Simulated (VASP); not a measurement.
# GaAs (Fm-3m) in VASP: a series of runs, part 2 of 2

VASP 6.6.1.

## Step 4: Single point, PBEsol-based screened hybrid with 25 % exact exchange

This run uses another cell than the first one, of 19.59 Å³/atom.

The input, POSCAR:

```
GaAs
1.0
    0.0000000000      2.6958900000      2.6958900000
    2.6958900000      0.0000000000      2.6958900000
    2.6958900000      2.6958900000      0.0000000000
Ga As
1 1
Direct
    0.0000000000      0.0000000000      0.0000000000
    0.5000000000      0.5000000000      0.5000000000
```

The input, INCAR.step1:

```
SYSTEM = GaAs
  ALGO = Normal
  EDIFF = 1E-5
  ENCUT = 460
  GGA = PE
  GGA_COMPAT = .FALSE.
  ISIF = 2
  ISMEAR = -1
  KPAR = 8
  LASPH = .TRUE.
  LCHARG = .FALSE.
  LREAL = .FALSE.
  LWAVE = .TRUE.
  NBANDS = 16
  NELM = 120
  PREC = Accurate
  SIGMA = 0.05
```

The input, INCAR.step2:

```
SYSTEM = GaAs
  AEXX = 0.25
  ALGO = Normal
  EDIFF = 1E-6
  ENCUT = 460
  GGA = PS
  GGA_COMPAT = .FALSE.
  HFSCREEN = 0.207
  ISIF = 2
  ISMEAR = -1
  ISTART = 1
  KPAR = 8
  LASPH = .TRUE.
  LCHARG = .FALSE.
  LHFCALC = .TRUE.
  LREAL = .FALSE.
  LWAVE = .FALSE.
  NBANDS = 16
  NELM = 120
  PREC = Accurate
  PRECFOCK = Normal
  SIGMA = 0.05
```

The input, KPOINTS:

```
k-points
0
G
  5 5 5
  0 0 0
```

Potentials or basis: VASP PAW PBE potentials, release 64 (Ga_d, As).

Run with:

```sh
$ cat potpaw_PBE.64/Ga_d/POTCAR potpaw_PBE.64/As/POTCAR > POTCAR
$ cp INCAR.step1 INCAR
$ mpirun -np 8 vasp_std > vasp.out
$ cp INCAR.step2 INCAR
$ mpirun -np 8 vasp_std > vasp.out
```

OUTCAR:

```text
SYSTEM = GaAs
   AEXX = 0.25
   EDIFF = 1E-6
   ENCUT = 460
   GGA = PS
   HFSCREEN = 0.207
   ISIF = 2
   ISMEAR = -1
   ISTART = 1
   LASPH = .TRUE.
   LHFCALC = .TRUE.
   LREAL = .FALSE.
   NELM = 120
   PREC = Accurate
   PRECFOCK = Normal

 ion  position               nearest neighbor table
   1  0.000  0.000  0.000-   2 2.70   2 2.70   2 2.70   2 2.70   2 2.70   2 2.70
   2  0.500  0.500  0.500-   1 2.70   1 2.70   1 2.70   1 2.70   1 2.70   1 2.70

  LATTYP: Found a face centered cubic cell.
 ALAT       =     5.3917800000

  Lattice vectors:

 A1 = (   0.0000000000,   2.6958900000,   2.6958900000)
 A2 = (   2.6958900000,   0.0000000000,   2.6958900000)
 A3 = (   2.6958900000,   2.6958900000,   0.0000000000)

Analysis of symmetry for initial positions (statically):
=====================================================================
 Subroutine PRICEL returns:
 Original cell was already a primitive cell.

 Routine SETGRP: Setting up the symmetry group for a
 face centered cubic supercell.

 Subroutine GETGRP returns: Found 48 space group operations
 (whereof 48 operations were pure point group operations)
 out of a pool of 48 trial point group operations.

The static configuration has the point symmetry O_h .

Analysis of symmetry for dynamics (positions and initial velocities):
=====================================================================
 Subroutine PRICEL returns:
 Original cell was already a primitive cell.

 Routine SETGRP: Setting up the symmetry group for a
 face centered cubic supercell.

 Subroutine GETGRP returns: Found 48 space group operations
 (whereof 48 operations were pure point group operations)
 out of a pool of 48 trial point group operations.

The dynamic configuration has the point symmetry O_h .

 Subroutine INISYM returns: Found 48 space group operations
 (whereof 48 operations are pure point group operations),
 and found     1 'primitive' translations

[... 105 lines left out ...]
   LHFCALC =     T    Hartree Fock is set to
   PRECFOCK=normal    Normal, Fast or Accurate (Low or Medium for compatibility)
   ENCUT4O =  -1.0   cutoff for four orbital integrals eV
   NKREDX  =     1    reduce k-point grid by
   NKREDY  =     1    reduce k-point grid by
   NKREDZ  =     1    reduce k-point grid by
   AEXX    =    0.2500 exact exchange contribution
   HFSCREEN=    0.2070 screening length (either q_TF or 0.3 A-1)
   HFSCREENC=   0.2070 screening length for correlation (either q_TF or 0.3 A-1)
   ENCUTFOCK=  -1.0 apply spherical cutoff to Coloumb kernel
   IVDW    =     0    specifies the selected vdW correction
   LEPSILON=     F    determine dielectric tensor
   LRPA    =     F    only Hartree local field effects (RPA)
 non-spin polarized calculation
  energy-cutoff  :      460.00
  volume of cell :       39.19
 maximum number of plane-waves:       893
  NGX = 24; NGY = 24; NGZ = 24

 number of electron      17.9999998 magnetization

 Free energy of the ion-electron system (eV)
  ---------------------------------------------------
  ext. energy  EPLUGINS =         0.00000000
  ---------------------------------------------------
  free energy    TOTEN  =        -9.49771732 eV

  energy without entropy =       -9.48740516  energy(sigma->0) =       -9.49256124

 E-fermi :   5.1355     XC(G=0):  -8.8391

 val. band max:        5.1083812859   @ k =   0.4000   0.0000   0.0000
 cond. band min:       5.2840512088   @ k =   0.0000   0.0000   0.0000
 fundamental gap:      0.1756699228
 Fermi energy:         5.1354888082

 k-point     1 :       0.0000    0.0000    0.0000
  band No.  band energies     occupation
      1     -12.7570      2.00000
      2     -12.7570      2.00000
      3     -12.7304      2.00000
      4     -12.7304      2.00000
      5     -12.7304      2.00000
      6      -9.6444      2.00000
[... 167 lines left out ...]
      3     -12.7301      2.00000
      4     -12.7127      2.00000
      5     -12.6955      2.00000
      6      -6.4199      2.00000
[... 8 lines left out ...]
     15      16.8247      0.00000
     16      20.4083      0.00000

------------------------ aborting loop because EDIFF is reached ----------------------------------------

  FORCE on cell =-STRESS in cart. coord.  units (eV):
  Direction    XX          YY          ZZ          XY          YZ          ZX
  --------------------------------------------------------------------------------------
  -------------------------------------------------------------------------------------
  Total       -1.2760656     -1.2760656     -1.2760656     -0.0000000     -0.0000000     -0.0000000
  in kB      -52.1731529    -52.1731529    -52.1731529     -0.0000000     -0.0000000     -0.0000000
  external PRESSURE =     -52.1731529 kB  Pullay stress =       0.0000000 kB

 VOLUME and BASIS-vectors are now :
 -----------------------------------------------------------------------------
  energy-cutoff  :      460.00
  volume of cell :       39.19
      direct lattice vectors                 reciprocal lattice vectors
     0.000000000  2.695890000  2.695890000    -0.185467508  0.185467508  0.185467508
     2.695890000  0.000000000  2.695890000     0.185467508 -0.185467508  0.185467508
     2.695890000  2.695890000  0.000000000     0.185467508  0.185467508 -0.185467508

 POSITION                                       TOTAL-FORCE (eV/Angst)
 -----------------------------------------------------------------------------------
      0.00000      0.00000      0.00000         0.000000     -0.000000      0.000000
      2.69589      2.69589      2.69589        -0.000000      0.000000      0.000000
 -----------------------------------------------------------------------------------
    total drift:                               -0.000017      0.000008     -0.000006

  FREE ENERGIE OF THE ION-ELECTRON SYSTEM (eV)
  ---------------------------------------------------
  free  energy   TOTEN  =        -9.4977173157 eV

  energy  without entropy=       -9.4874051587  energy(sigma->0) =       -9.49256124
```

OUTCAR.step1:

```text
SYSTEM = GaAs
   EDIFF = 1E-5
   ENCUT = 460
   GGA = PE
   ISIF = 2
   ISMEAR = -1
   LASPH = .TRUE.
[... 393 lines left out ...]
      0.00000      0.00000      0.00000        -0.000000      0.000000      0.000000
      2.69589      2.69589      2.69589         0.000000     -0.000000     -0.000000
 -----------------------------------------------------------------------------------
    total drift:                               -0.000000      0.000000      0.000000

  FREE ENERGIE OF THE ION-ELECTRON SYSTEM (eV)
  ---------------------------------------------------
  free  energy   TOTEN  =        -7.5466139962 eV

  energy  without entropy=       -7.5243513921  energy(sigma->0) =       -7.53548269
```

OSZICAR.step1:

```text
N       E                     dE             d eps       ncg     rms          rms(c)
DAV:   1     0.788441870082E+02    0.78844E+02   -0.84914E+03   328   0.155E+03
DAV:   2    -0.189021355797E+01   -0.80734E+02   -0.77793E+02   336   0.306E+02
DAV:   3    -0.758867846511E+01   -0.56985E+01   -0.56692E+01   424   0.621E+01
DAV:   4    -0.764999478559E+01   -0.61316E-01   -0.61308E-01   336   0.700E+00
DAV:   5    -0.765077012534E+01   -0.77534E-03   -0.77533E-03   432   0.761E-01    0.230E+00
DAV:   6    -0.754712636328E+01    0.10364E+00   -0.18549E-01   416   0.745E+00    0.132E+00
DAV:   7    -0.754580980580E+01    0.13166E-02   -0.28595E-02   448   0.110E+00    0.541E-01
DAV:   8    -0.754682413195E+01   -0.10143E-02   -0.59058E-03   472   0.110E+00    0.118E-01
DAV:   9    -0.754664560913E+01    0.17852E-03   -0.17771E-03   464   0.680E-01    0.621E-02
DAV:  10    -0.754664713687E+01   -0.15277E-05   -0.29916E-04   440   0.183E-01    0.358E-02
DAV:  11    -0.754662087693E+01    0.26260E-04   -0.33543E-05   376   0.481E-02    0.159E-02
DAV:  12    -0.754661399621E+01    0.68807E-05   -0.26350E-05   400   0.388E-02
   1 F= -.75466140E+01 E0= -.75354827E+01  d E =-.222626E-01
```

Wall time 6.7 min (8 MPI ranks of Intel Xeon Platinum 8259CL at 2.50GHz (Skylake/Cascade Lake), shared host); peak memory 0.26 GiB.

What came out:

```yaml
Free_energy: -9.4977 eV
Pressure: -5.2 GPa
Band_gap_on_the_k_mesh: zero (bands 9 and 10 overlap by 3.22 eV)
```

Levels at points of the mesh, in eV from the Fermi level:
| k point | band 7 | band 8 | band 9 | band 10 | band 11 | band 12 |
| --- | --- | --- | --- | --- | --- | --- |
| (0.00, 0.00, 0.00) | -0.22 | -0.22 | -0.22 | 0.15 | 7.71 | 7.71 |

Caveat: the k points lie up to 0.40 Å⁻¹ apart, too coarse for converged energies and pressures of a metal; the PAW data sets were made with another functional, which shifts forces and pressure a little.

## Step 5: Summary

| level | cell | k mesh | cutoff (eV) | grid for exact exchange (PRECFOCK) | share of exact exchange | second try | screening parameter | gap on the mesh (eV) | pressure (GPa) |
| --- | --- | --- | --- | --- | --- | --- | --- | --- | --- |
| PBE | a = 3.863 Å, angles 60.0°, 2 atoms | 9 × 9 × 9 | 500 | - | - | - | - | none | -2.4 |
| PBE | a = 3.887 Å, angles 60.0°, 2 atoms | 9 × 9 × 9 | 500 | - | - | - | - | none | -3.5 |
| PBEsol-based screened hybrid with 25 % exact exchange | a = 3.813 Å, angles 60.0°, 2 atoms | 5 × 5 × 5 | 460 | Normal | 0.25 | timeout | 0.207 1/Å | none | -5.2 |

Alike in all rows: task single point; potentials or basis VASP PAW PBE potentials, release 64 (Ga_d, As); no spin polarisation; smearing fermi-dirac 0.05 eV.

Caveats: some runs use coarse meshes; the cell stands under tension (at least some runs); the PAW data sets were made with another functional, which shifts forces and pressure a little (at least some runs).

Absolute energies hang on the potentials; compare differences alone.

The gap in the log of VASP goes by the Fermi energy; the results here count the filled bands.